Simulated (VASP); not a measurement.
# Li4Si (P6/mmm) in VASP: single point with PBE

Aim: the single point of Li4Si with PBE.

Program: VASP 6.6.1. These are calculated values, not measurements. Logs are shortened: lines on timing, memory, paths and dates and some standing lists are left out, and cuts for length are marked.

### 1 The cell of the first run

Symmetry: P6/mmm, No. 191, hexagonal system. The conventional cell has a = 4.292 Å, b = 4.292 Å, c = 5.800 Å, α = 90.00°, β = 90.00°, γ = 120.00°. Li (site symmetry 3m) has 4 Li at 2.37 to 2.48 Å and 3 Si at 2.75 Å within 3.1 Å. Si (site symmetry 6/mmm) has 12 Li at 2.75 Å within 3.6 Å.

The cell was generated, and may not be a known phase.

### 2 Single point, PBE

INCAR

```
PREC     = Accurate       # precision mode
ENCUT    = 750            # plane-wave cutoff, eV
EDIFF    = 1E-6           # SCF threshold, eV
ISMEAR   = 0              # smearing method
SIGMA    = 0.2            # smearing width, eV
LREAL    = False          # projectors in reciprocal space
LASPH    = True           # aspherical terms in the spheres
NELM     = 120            # most SCF steps
ALGO     = Normal         # electronic algorithm
ISIF     = 2              # what is computed and relaxed
LWAVE    = False          # write WAVECAR
LCHARG   = False          # write CHGCAR
GGA      = PE             # functional
NBANDS   = 16             # bands
GGA_COMPAT= False
```

KPOINTS

```
regular mesh
0
Gamma
  5 5 3
```

POSCAR

```
Li4Si
1.0
    4.2922893805     -0.0000000034      0.0000000000
   -2.1461446873      3.7172316456      0.0000000000
    0.0000000000      0.0000000000      5.8000255602
Li Si
4 1
Direct
    0.3333333333      0.6666666667      0.2952680621
    0.6666666667      0.3333333333      0.2952680621
    0.6666666667      0.3333333333      0.7047319379
    0.3333333333      0.6666666667      0.7047319379
    0.0000000000      0.0000000000      0.5000000000
```

Potentials or basis: VASP PAW PBE potentials, release 64 (Li_sv, Si).

Launch:

```sh
cat potpaw_PBE.64/Li_sv/POTCAR potpaw_PBE.64/Si/POTCAR > POTCAR
mpirun -np 1 vasp_std > vasp.out
```

OUTCAR:

```text
PREC = Accurate
   ENCUT = 750
   EDIFF = 1E-6
   ISMEAR = 0
   LREAL = False
   LASPH = True
   NELM = 120
   ISIF = 2
   GGA = PE

 ion  position               nearest neighbor table
   1  0.333  0.667  0.295-   4 2.37   2 2.48   2 2.48   2 2.48   5 2.75   5 2.75   5 2.75
   2  0.667  0.333  0.295-   3 2.37   1 2.48   1 2.48   1 2.48   5 2.75   5 2.75   5 2.75
   3  0.667  0.333  0.705-   2 2.37   4 2.48   4 2.48   4 2.48   5 2.75   5 2.75   5 2.75
   4  0.333  0.667  0.705-   1 2.37   3 2.48   3 2.48   3 2.48   5 2.75   5 2.75   5 2.75
   5  0.000  0.000  0.500-   1 2.75   2 2.75   3 2.75   4 2.75   1 2.75   4 2.75   2 2.75   3 2.75
                             2 2.75   3 2.75   1 2.75   4 2.75

  LATTYP: Found a hexagonal cell.
 ALAT       =     4.2922893805
 C/A-ratio  =     1.3512661999

  Lattice vectors:

 A1 = (   4.2922893805,  -0.0000000034,   0.0000000000)
 A2 = (  -2.1461446873,   3.7172316456,   0.0000000000)
 A3 = (   0.0000000000,   0.0000000000,   5.8000255602)

Analysis of symmetry for initial positions (statically):
=====================================================================
 Subroutine PRICEL returns:
 Original cell was already a primitive cell.

 Routine SETGRP: Setting up the symmetry group for a
 hexagonal supercell.

 Subroutine GETGRP returns: Found 24 space group operations
 (whereof 24 operations were pure point group operations)
 out of a pool of 24 trial point group operations.

The static configuration has the point symmetry D_6h.

Analysis of symmetry for dynamics (positions and initial velocities):
=====================================================================
 Subroutine PRICEL returns:
 Original cell was already a primitive cell.

 Routine SETGRP: Setting up the symmetry group for a
 hexagonal supercell.

 Subroutine GETGRP returns: Found 24 space group operations
 (whereof 24 operations were pure point group operations)
 out of a pool of 24 trial point group operations.

The dynamic configuration has the point symmetry D_6h.

 Subroutine INISYM returns: Found 24 space group operations
 (whereof 24 operations are pure point group operations),
 and found     1 'primitive' translations

----------------------------------------------------------------------------------------

                                     Primitive cell

  volume of cell :      92.5419

  direct lattice vectors                    reciprocal lattice vectors
     4.292289380 -0.000000003  0.000000000     0.232975904  0.134508701  0.000000000
    -2.146144687  3.717231646  0.000000000     0.000000000  0.269017402  0.000000000
     0.000000000  0.000000000  5.800025560     0.000000000  0.000000000  0.172413033

  length of vectors
     4.292289380  4.292289380  5.800025560     0.269017402  0.269017402  0.172413033

  position of ions in fractional coordinates (direct lattice)
     0.333333333  0.666666667  0.295268062
     0.666666667  0.333333333  0.295268062
     0.666666667  0.333333333  0.704731938
     0.333333333  0.666666667  0.704731938
     0.000000000  0.000000000  0.500000000

  ion indices of the primitive-cell ions
   primitive index   ion index
                 1           1
                 2           2
                 3           3
                 4           4
                 5           5

----------------------------------------------------------------------------------------

 KPOINTS: regular mesh

Automatic generation of k-mesh.
 Grid dimensions read from file:
 generate k-points for:    5    5    3

 Generating k-lattice:

  Cartesian coordinates                     Fractional coordinates (reciprocal lattice)
     0.046595181  0.026901740  0.000000000     0.200000000  0.000000000  0.000000000
     0.000000000  0.053803480  0.000000000     0.000000000  0.200000000  0.000000000
     0.000000000  0.000000000  0.057471011     0.000000000  0.000000000  0.333333333

  Length of vectors
     0.053803480  0.053803480  0.057471011

  Shift w.r.t. Gamma in fractional coordinates (k-lattice)
     0.000000000  0.000000000  0.000000000

 Subroutine IBZKPT returns following result:
 ===========================================

 Found     10 irreducible k-points:

 Following reciprocal coordinates:
            Coordinates               Weight
  0.000000  0.000000  0.000000      1.000000
  0.200000 -0.000000  0.000000      6.000000
  0.400000  0.000000  0.000000      6.000000
  0.200000  0.200000  0.000000      6.000000
  0.400000  0.200000  0.000000      6.000000
  0.000000  0.000000  0.333333      2.000000
  0.200000 -0.000000  0.333333     12.000000
  0.400000  0.000000  0.333333     12.000000
  0.200000  0.200000  0.333333     12.000000
  0.400000  0.200000  0.333333     12.000000
   k-points           NKPTS =     10   k-points in BZ     NKDIM =     10   number of bands    NBANDS=     16
   number of dos      NEDOS =    301   number of ions     NIONS =      5
   total plane-waves  NPLWV =  86400
   dimension x,y,z NGX =    40 NGY =   40 NGZ =   54
   dimension x,y,z NGXF=    80 NGYF=   80 NGZF=  108
   ions per type =               4   1
   NGX,Y,Z   is equivalent  to a cutoff of  15.49, 15.49, 15.48 a.u.
   NGXF,Y,Z  is equivalent  to a cutoff of  30.99, 30.99, 30.96 a.u.
 SYSTEM =  unknown system
   PREC   = accura    normal or accurate (medium, high low for compatibility)
   ISTART =      0    job   : 0-new  1-cont  2-samecut
   ICHARG =      2    charge: 1-file 2-atom 10-const
   ISPIN  =      1    spin polarized calculation?
   LNONCOLLINEAR =      F non collinear calculations
   LSORBIT =      F    spin-orbit coupling
   LASPH  =      T    aspherical Exc in radial PAW
   ENCUT  =  750.0 eV  55.12 Ry    7.42 a.u.   9.58  9.58 12.95*2*pi/ulx,y,z
   NELM   =    120;   NELMIN=  2; NELMDL= -5     # of ELM steps
   EDIFF  = 0.1E-05   stopping-criterion for ELM
   LREAL  =      F    real-space projection
   EDIFFG = 0.1E-04   stopping-criterion for IOM
   NSW    =      0    number of steps for IOM
   IBRION =     -1    ionic relax: 0-MD 1-quasi-New 2-CG
   NFREE  =      0    steps in history (QN), initial steepest desc. (CG)
   ISIF   =      2    stress and relaxation
   ISYM   =      2    0-nonsym 1-usesym 2-fastsym
   POTIM  = 0.5000    time-step for ionic-motion
   TEBEG  =    0.0;   TEEND  =   0.0 temperature during run
   PSTRESS=    0.0 pullay stress
   NELECT =      16.0000    total number of electrons
   NUPDOWN=      -1.0000    fix difference up-down
   EMIN   =  10.00;   EMAX   =-10.00  energy-range for DOS
   EFERMI =   0.00;   METHOD = LEGACY
   ISMEAR =     0;   SIGMA  =   0.20  broadening in eV -4-tet -1-fermi 0-gaus
   EFERMI_NEDOS =   21; number of points for ismear=-14 and -15
   IALGO  =     38    algorithm
   IMIX   =      4    mixing-type and parameters
     AMIX     =   0.40;   BMIX     =  1.00
     AMIX_MAG =   1.60;   BMIX_MAG =  1.00
  volume/ion in A,a.u.               =      18.51       124.90
  Fermi-wavevector in a.u.,A,eV,Ry     =   0.912015  1.723458 11.316936  0.831771
  Thomas-Fermi vector in A             =   2.036362
   LORBIT       =      0    0 simple, 1 ext, 2 COOP (PROOUT), +10 PAW based schemes
   GGA     = PE    functional components
   LHFCALC =     F    Hartree Fock is set to
   AEXX    =    0.0000 exact exchange contribution
   IVDW    =     0    specifies the selected vdW correction
   LEPSILON=     F    determine dielectric tensor
   LRPA    =     F    only Hartree local field effects (RPA)
 non-spin polarized calculation
 Gauss-broadening in eV      SIGMA  =   0.20
  energy-cutoff  :      750.00
  volume of cell :       92.54
 maximum number of plane-waves:      4352
 NGX is ok and might be reduce to    40

 number of electron      15.9999998 magnetization

 Free energy of the ion-electron system (eV)
  ---------------------------------------------------
  ext. energy  EPLUGINS =         0.00000000
  ---------------------------------------------------
  free energy    TOTEN  =       -13.08800084 eV

  energy without entropy =      -13.05738304  energy(sigma->0) =      -13.07269194

 E-fermi :   1.7721     XC(G=0):  -7.6126

 val. band max:        1.7269015275   @ k =   0.2000   0.2000   0.0000
 cond. band min:       2.1157605129   @ k =   0.4000   0.0000   0.0000
 fundamental gap:      0.3888589853
 Fermi energy:         1.7721408961

 k-point     1 :       0.0000    0.0000    0.0000
  band No.  band energies     occupation
      1     -44.6618      2.00000
      2     -44.6195      2.00000
      3     -44.5792      2.00000
      4     -44.5424      2.00000
      5      -5.6249      2.00000
      6       0.5039      2.00000
[... 8 lines left out ...]
     15       8.9355      0.00000
     16       8.9366      0.00000

 k-point     2 :       0.2000   -0.0000    0.0000
  band No.  band energies     occupation
      1     -44.6548      2.00000
      2     -44.6131      2.00000
      3     -44.5861      2.00000
      4     -44.5488      2.00000
      5      -5.3909      2.00000
      6       0.7529      2.00000
[... 8 lines left out ...]
     15       7.6635      0.00000
     16       8.9117      0.00000

 k-point     3 :       0.4000    0.0000    0.0000
  band No.  band energies     occupation
      1     -44.6387      2.00000
      2     -44.6021      2.00000
      3     -44.5980      2.00000
      4     -44.5638      2.00000
      5      -4.8854      2.00000
      6      -0.9504      2.00000
[... 8 lines left out ...]
     15       8.5547      0.00000
     16       9.3275      0.00000

 k-point     4 :       0.2000    0.2000    0.0000
  band No.  band energies     occupation
      1     -44.6427      2.00000
      2     -44.6017      2.00000
      3     -44.5982      2.00000
      4     -44.5601      2.00000
      5      -5.0051      2.00000
      6      -0.3625      2.00000
[... 8 lines left out ...]
     15       7.0815      0.00000
     16       9.5756      0.00000

 k-point     5 :       0.4000    0.2000    0.0000
  band No.  band energies     occupation
      1     -44.6289      2.00000
      2     -44.6119      2.00000
      3     -44.5888      2.00000
      4     -44.5729      2.00000
      5      -4.6867      2.00000
      6      -1.0317      2.00000
[... 8 lines left out ...]
     15       9.3067      0.00000
     16       9.6069      0.00000

 k-point     6 :       0.0000    0.0000    0.3333
  band No.  band energies     occupation
      1     -44.6611      2.00000
      2     -44.6203      2.00000
      3     -44.5787      2.00000
      4     -44.5429      2.00000
      5      -5.5705      2.00000
      6      -0.8592      2.00000
[... 8 lines left out ...]
     15       7.3145      0.00000
     16       8.1775      0.00000

 k-point     7 :       0.2000   -0.0000    0.3333
  band No.  band energies     occupation
      1     -44.6542      2.00000
      2     -44.6137      2.00000
      3     -44.5856      2.00000
      4     -44.5493      2.00000
      5      -5.3369      2.00000
      6      -0.5547      2.00000
[... 8 lines left out ...]
     15       7.8359      0.00000
     16       8.7359      0.00000

 k-point     8 :       0.4000    0.0000    0.3333
  band No.  band energies     occupation
      1     -44.6380      2.00000
      2     -44.6016      2.00000
      3     -44.5986      2.00000
      4     -44.5644      2.00000
      5      -4.8340      2.00000
      6      -0.8668      2.00000
[... 8 lines left out ...]
     15       8.9323      0.00000
     16       9.4278      0.00000

 k-point     9 :       0.2000    0.2000    0.3333
  band No.  band energies     occupation
      1     -44.6420      2.00000
      2     -44.6024      2.00000
      3     -44.5976      2.00000
      4     -44.5606      2.00000
      5      -4.9528      2.00000
      6      -0.2887      2.00000
[... 8 lines left out ...]
     15       7.9432      0.00000
     16       8.8887      0.00000

 k-point    10 :       0.4000    0.2000    0.3333
  band No.  band energies     occupation
      1     -44.6283      2.00000
      2     -44.6113      2.00000
      3     -44.5894      2.00000
      4     -44.5735      2.00000
      5      -4.6374      2.00000
      6      -0.9432      2.00000
[... 8 lines left out ...]
     15       8.6711      0.00000
     16       9.3972      0.00000

------------------------ aborting loop because EDIFF is reached ----------------------------------------

  FORCE on cell =-STRESS in cart. coord.  units (eV):
  Direction    XX          YY          ZZ          XY          YZ          ZX
  --------------------------------------------------------------------------------------
  -------------------------------------------------------------------------------------
  Total        0.1683736      0.1683736     -0.2014226      0.0000000     -0.0000000     -0.0000000
  in kB        2.9150507      2.9150507     -3.4872278      0.0000000     -0.0000000     -0.0000000
  external PRESSURE =       0.7809579 kB  Pullay stress =       0.0000000 kB

 VOLUME and BASIS-vectors are now :
 -----------------------------------------------------------------------------
  energy-cutoff  :      750.00
  volume of cell :       92.54
      direct lattice vectors                 reciprocal lattice vectors
     4.292289380 -0.000000003  0.000000000     0.232975904  0.134508701  0.000000000
    -2.146144687  3.717231646  0.000000000     0.000000000  0.269017402  0.000000000
     0.000000000  0.000000000  5.800025560     0.000000000  0.000000000  0.172413033

 POSITION                                       TOTAL-FORCE (eV/Angst)
 -----------------------------------------------------------------------------------
      0.00000      2.47815      1.71256         0.000000     -0.000000      0.035489
      2.14614      1.23908      1.71256        -0.000000      0.000000      0.035489
      2.14614      1.23908      4.08746        -0.000000      0.000000     -0.035489
      0.00000      2.47815      4.08746         0.000000     -0.000000     -0.035489
      0.00000      0.00000      2.90001         0.000000      0.000000     -0.000000
 -----------------------------------------------------------------------------------
    total drift:                                0.000000     -0.000000      0.000000

  FREE ENERGIE OF THE ION-ELECTRON SYSTEM (eV)
  ---------------------------------------------------
  free  energy   TOTEN  =       -13.0880008408 eV

  energy  without entropy=      -13.0573830362  energy(sigma->0) =      -13.07269194
```

It used 26 s of CPU time on 1 thread of Intel(R) Xeon(R) Processor (Emerald Rapids), on a shared host.

What came out:

```
Free energy            : -13.0880 eV
Pressure               : 0.1 GPa
Largest force          : 0.035 eV/Å
Band gap on the k mesh : zero (bands 8 and 9 overlap by 0.96 eV)
```

Forces in eV/Å, atoms in the order of the input:
```
Li   0.000  0.000  0.035
Li   0.000  0.000  0.035
Li   0.000  0.000 -0.035
Li   0.000  0.000 -0.035
Si   0.000  0.000  0.000
```

Caveat: the k points lie up to 0.36 Å⁻¹ apart, too coarse for converged energies and pressures of a metal.

The gap in the log of VASP goes by the Fermi energy; the results here count the filled bands.